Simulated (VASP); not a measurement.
The system is AlN.

```
Al N
1.0
     0.00000    2.18488    2.18488
     2.18488    0.00000    2.18488
     2.18488    2.18488    0.00000
Al N
1 1
Cartesian
  0.0000 0.0000 0.0000
  1.0924 1.0924 1.0924
```

Base run:

* Program: VASP 6.6.1
* Functional: PBE
* Potentials or basis: VASP PAW PBE potentials, release 64 (Al, N)
* Cutoff: 600 eV
* k mesh: 20 × 20 × 20
* Occupations: gaussian, width 0.01 eV
* Spin: no spin polarisation

Its results: band gap on the k mesh 3.32 eV (least direct gap 4.19 eV); pressure 4.2 GPa.

Task: The run is repeated on the same cell with these changes: functional from PBE to r2SCAN; cutoff from 600 eV to 660 eV; k mesh from 20 × 20 × 20 to 6 × 6 × 6. What comes out?

Result: Band gap on the k mesh 3.93 eV (least direct gap 4.88 eV); pressure -0.4 GPa.

Several settings changed at once.

Caveats: the structure was generated, so it needn't be the stable form of AlN; the cell stands under pressure (at least some runs); the PAW data sets were made with another functional, which shifts forces and pressure a little (at least some runs).

A k mesh can miss the band edges.

Wall-clock times with 2 atoms in the input: r2SCAN single point, 24 s; PBE single point, 74 s. They ran on one MPI rank of Intel Xeon 8481C. Launch command: `mpirun -np 1 vasp_std > vasp.out`. This isn't a like-for-like benchmark. The hosts were shared, so the times are rough.
